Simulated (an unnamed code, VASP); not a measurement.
Two plane-wave programs on Ir12S

```
Ir S
1.0
     5.43090    0.00000    0.00000
     0.00000    5.43090    0.00000
     0.00000    0.00000   21.00140
Ir S
12 1
Cartesian
  1.3577 1.3577 4.0000
  1.3577 4.0732 4.0000
  4.0732 1.3577 4.0000
  4.0732 4.0732 4.0000
  0.0000 0.0000 5.8506
  0.0000 2.7155 5.8506
  2.7155 0.0000 5.8506
  2.7155 2.7155 5.8506
  1.3577 1.3577 7.7014
  1.3577 4.0732 7.7014
  4.0732 1.3577 7.7014
  4.0732 4.0732 7.7014
  1.8103 1.8103 10.2014
```

Alike in both runs: task single point; functional PBE; dispersion D3(BJ); k mesh 5 × 5 × 1; occupations gaussian, width 0.1 eV; no spin polarisation.

|  | VASP | unnamed code |
| --- | --- | --- |
| version | VASP 6.6.1 | unnamed code |
| potentials or method | VASP PAW PBE potentials, release 64 (Ir, S) | scalar-relativistic, plane waves, PAW |
| plane-wave cutoff (eV) | 520 | 420 |
| valence electrons in the cell | 114 | 210 |

```csv
,VASP,unnamed code,unnamed code less VASP
gap on the k mesh at the Fermi level (eV),none,none,-
rms of the force components (eV/Å),0.749,0.742,-0.0078
```

Atom by atom the forces differ by 0.025 eV/Å (rms over components). A gap of «none» marks a metal or a gap that the smearing closes. VASP's potentials hold 114 valence electrons a cell and the unnamed code's 210, so a difference there can come from the potentials and not from the codes.

Neither program's run includes spin-orbit coupling.

Cost of the runs:

|  | VASP | unnamed code |
| --- | --- | --- |
| wall time | not given | 71 s |
| run on | 1 core | 2 threads |
| processor | Intel Xeon 8259CL | Arm Neoverse N1 |
| launch command | `mpirun -np 1 vasp_std > vasp.out` | `dft run input.yaml --threads 2 --pin off --max-ram 6144MiB --backend cpu --events-out ev --progress --plain --runs-dir out` |

Each time is that of a single run on a shared host, so it is rough. A run may also have computed things that aren't shown. The unnamed code was a development build. These times show the scale of the cost.
